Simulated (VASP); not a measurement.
A run of VASP 6.6.1:

Contents of INCAR:

```
SYSTEM = Si6Ge
PREC = Accurate ; ENCUT = 500
EDIFF = 1E-6 ; ISMEAR = 0
SIGMA = 0.1 ; LREAL = .FALSE.
LASPH = .TRUE. ; NELM = 120
ALGO = Normal ; ISIF = 2
LWAVE = .FALSE. ; LCHARG = .TRUE.
GGA = PE ; LELF = .TRUE.
LVHAR = .TRUE. ; NBANDS = 28
GGA_COMPAT = .FALSE.
```

The input KPOINTS:

```
Automatic mesh
0
G
  6 6 2
  0 0 0
```

Contents of POSCAR:

```
Si6Ge
1.0
    2.6132663198     -2.4696254300      0.0000000000
    2.6132663198      2.4696254300      0.0000000000
   -0.2494015049      0.0000000000      9.0124548226
Si Ge
6 1
Direct
    0.7533991300      0.2466008700      0.0000000000
    0.2466008700      0.7533991300      0.0000000000
    0.4879783197      0.9902502582      0.7459082449
    0.0097497418      0.5120216803      0.2540917551
    0.5120216803      0.0097497418      0.2540917551
    0.9902502582      0.4879783197      0.7459082449
    0.5000000000      0.5000000000      0.5000000000
```

Potentials or basis: VASP PAW PBE potentials, release 64 (Si, Ge_d).

Command:

```console
$ cat potpaw_PBE.64/Si/POTCAR potpaw_PBE.64/Ge_d/POTCAR > POTCAR
$ mpirun -np 1 vasp_std > vasp.out
```

Hardware: 1 thread of Intel Xeon 8481C, with other jobs on the host.

Task: How long does it take, and how much memory?

Result: Wall time 79 s on 1 thread of Intel Xeon 8481C, on a shared host, peak memory 0.25 GiB. Counts: scf iterations 13, k points 26.
